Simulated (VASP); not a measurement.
Set up this calculation in VASP 6.6.1, as the native input.

| Item | Value |
| --- | --- |
| Task | single point |
| Functional | PBE |
| Dispersion | D3(BJ) |
| Potentials or basis | VASP PAW PBE potentials, release 64 (Ta_pv, Se, Te) |
| Cutoff | 400 eV |
| k mesh | 15 × 15 × 1 |
| Occupations | gaussian, width 0.1 eV |
| Spin | no spin polarisation |
| Dipole correction | yes |
| Further INCAR settings | ALGO = Normal; EDIFF = 1e-06; NBANDS = 18; NELMDL = -8 |

The structure of TaTeSe lies in POSCAR:

```
TaTeSe
1.0
    3.5478336874      0.0000000000      0.0000000000
   -1.7739168437      3.0725141017      0.0000000000
    0.0000000000      0.0000000000     32.0000000000
Ta Se Te
1 1 1
Direct
    0.0000000000      0.0000000000      0.5032984689
    0.3333333333      0.6666666667      0.5531468329
    0.3333333333      0.6666666667      0.4435546981
```

The input as run:

INCAR

```
PREC = Accurate
ENCUT = 400
EDIFF = 1E-6
ISMEAR = 0
SIGMA = 0.1
LREAL = F
LASPH = T
NELM = 120
ALGO = Normal
ISIF = 2
LWAVE = F
LCHARG = F
LDIPOL = T
IDIPOL = 3
DIPOL = 0.5 0.5 0.500
GGA = PE
IVDW = 12
NBANDS = 18
GGA_COMPAT = F
NELMDL = -8
```

KPOINTS

```
regular mesh
0
Gamma
  15 15 1
```

Potentials or basis: VASP PAW PBE potentials, release 64 (Ta_pv, Se, Te).

The run is started by

```sh
$ cat potpaw_PBE.64/Ta_pv/POTCAR potpaw_PBE.64/Se/POTCAR potpaw_PBE.64/Te/POTCAR > POTCAR
$ mpirun -np 1 vasp_std > vasp.out
```

Results of the run:

| Property | Result |
| --- | --- |
| Largest force | 0.027 eV/Å |
| Band gap on the k mesh | zero (an odd number of electrons rules out a gap without spin polarisation) |
| Dispersion energy per atom | -0.340 eV |

Caveat: spin-orbit coupling is left out, which moves the levels of the heavy elements; an odd number of electrons without spin polarisation forces a metal; a magnetic or distorted state may lie lower.

Run time: 2.6 min on 1 thread of Intel Xeon 8481C (shared host), peak memory 0.41 GiB.
